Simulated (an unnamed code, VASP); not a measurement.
One calculation of Mg5CdSe6, two programs

```xyz
12
Lattice="4.2701 0.0000 0.0000 0.0000 4.2701 0.0000 0.0000 0.0000 18.0273" Properties=species:S:1:pos:R:3 pbc="T T T"
Mg    0.0000    0.0000   11.9807
Mg    2.1350    2.1350   14.9487
Mg    2.1350    2.1350    3.0786
Mg    0.0000    0.0000    6.0466
Mg    2.1350    2.1350    9.0137
Cd    0.0000    0.0000    0.0000
Se    2.1350    0.0000   13.4647
Se    0.0000    2.1350   16.4202
Se    2.1350    0.0000    1.6071
Se    0.0000    2.1350    4.5626
Se    2.1350    0.0000    7.5301
Se    0.0000    2.1350   10.4972
```

Alike in both runs: functional PBE; k mesh 6 × 6 × 2; occupations gaussian, width 0.02 eV; no spin polarisation.

The unnamed code relaxed the structure, and its values are those at the end. VASP's run is a single point on that final structure, the one shown.

|  | VASP | unnamed code |
| --- | --- | --- |
| version | VASP 6.6.1 | unnamed code |
| potentials or method | VASP PAW PBE potentials, release 64 (Mg, Cd, Se) | scalar-relativistic, plane waves, PAW |
| plane-wave cutoff (eV) | 520 | 420 |
| valence electrons in the cell | 58 | 166 |

|  | VASP | unnamed code | unnamed code less VASP |
| --- | --- | --- | --- |
| gap on the k mesh at the Fermi level (eV) | 1.99 | 2.00 | +0.004 |
| least direct gap on the mesh (eV) | 1.99 | 2.00 | +0.004 |
| pressure (GPa) | 0.0 | 0.0 | 0.00 |
| rms of the force components (eV/Å) | 0.008 | 0.001 | -0.0074 |

The functional is the same, so the differences come from potentials, cutoffs and numerics. VASP's potentials hold 58 valence electrons a cell and the unnamed code's 166, so a difference there can come from the potentials and not from the codes.

Time and hardware:

|  | unnamed code | VASP |
| --- | --- | --- |
| wall time | 37 s | not given |
| run on | 4 threads | 1 core |
| processor | Arm Neoverse V1 | Intel Xeon Platinum 8488C (Sapphire Rapids) |
| launch command | `dft run input.yaml --threads 4 --pin off --max-ram 8192MiB --backend cpu --events-out ev --progress --plain --runs-dir out` | `mpirun -np 1 vasp_std > vasp.out` |

Each run was timed once on a shared host, so it is rough. The unnamed code's time covers its whole relaxation, of 2 steps. The unnamed code was a development build. These times show the scale of the cost.
